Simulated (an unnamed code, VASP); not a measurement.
**One calculation of AlN, two programs**

```xyz
4
Lattice="3.1222 0.0000 0.0000 -1.5611 2.7039 0.0000 0.0000 0.0000 5.0033" Properties=species:S:1:pos:R:3 pbc="T T T"
Al    0.0000    1.8026   -0.0038
Al    1.5611    0.9013    2.4979
N     0.0000    1.8026    1.9050
N     1.5611    0.9013    4.4067
```

Change from the starting cell: volume scaled by 1.015, atoms relaxed by PAW.

Alike in both runs: functional r2SCAN; k mesh 8 × 8 × 4; no spin polarisation.

The unnamed code relaxed the structure, and its values are those at the end. VASP's run is a single point on that final structure, the one shown.

```csv
,VASP,unnamed code
version,VASP 6.6.1,unnamed code
potentials or method,"VASP PAW PBE potentials, release 64 (Al, N)","PAW with the unnamed code's default frozen-core files, scalar-relativistic"
plane-wave cutoff (eV),660,500
occupations,"gaussian, width 0.01 eV",fixed
valence electrons in the cell,16,16
```

|  | VASP | unnamed code | unnamed code less VASP |
| --- | --- | --- | --- |
| pressure (GPa) | -3.4 | -3.0 | +0.36 |

VASP's potentials were made for PBE, not for r2SCAN. The unnamed code's warnings: stress scf threshold loose.

Time and hardware:

- unnamed code: 9.9 s of wall time on 1 thread of an Arm Neoverse V1, started by `dft run input.yaml --threads 1 --pin off --max-ram 3072MiB --backend cpu --events-out ev --progress --plain --runs-dir out`.

Each time is that of a single run on a host shared with other jobs, which can slow it. The unnamed code's time covers its whole relaxation, of 3 steps. The unnamed code was a development build. These times show the scale of the cost.
